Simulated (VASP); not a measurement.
Here is a VASP 6.6.1 calculation.

File INCAR:

```
SYSTEM = K
ALGO = Normal
EDIFF = 1E-6
ENCUT = 500
GGA_COMPAT = .FALSE.
ISIF = 2
ISMEAR = -1
LASPH = .TRUE.
LCHARG = .FALSE.
LREAL = .FALSE.
LWAVE = .FALSE.
NBANDS = 16
NELM = 120
PREC = Accurate
SIGMA = 0.08
```

The input KPOINTS:

```
k-points
0
G
  9 9 9
  0 0 0
```

POSCAR

```
K
1.0
    0.0000000000      3.6721356766      3.6721356766
    3.6721356766      0.0000000000      3.6721356766
    3.6721356766      3.6721356766      0.0000000000
K
2
Direct
   -0.1250000000     -0.1250000000     -0.1250000000
    0.1250000000      0.1250000000      0.1250000000
```

Potentials or basis: VASP PAW LDA potentials, release 64 (K_sv).

Command:

```console
$ cat potpaw_LDA.64/K_sv/POTCAR > POTCAR
$ mpirun -np 1 vasp_std > vasp.out
```

Question: Estimate the pressure.

Answer: 2.6 GPa.

Question: What does it give for the band gap on the k mesh?

Answer: Zero (bands 9 and 10 overlap by 0.32 eV).

Run time: the LDA single point behind this (2 atoms in its input) took 38 s on one MPI rank of Intel Xeon 8481C. The host was shared, so the time is rough.
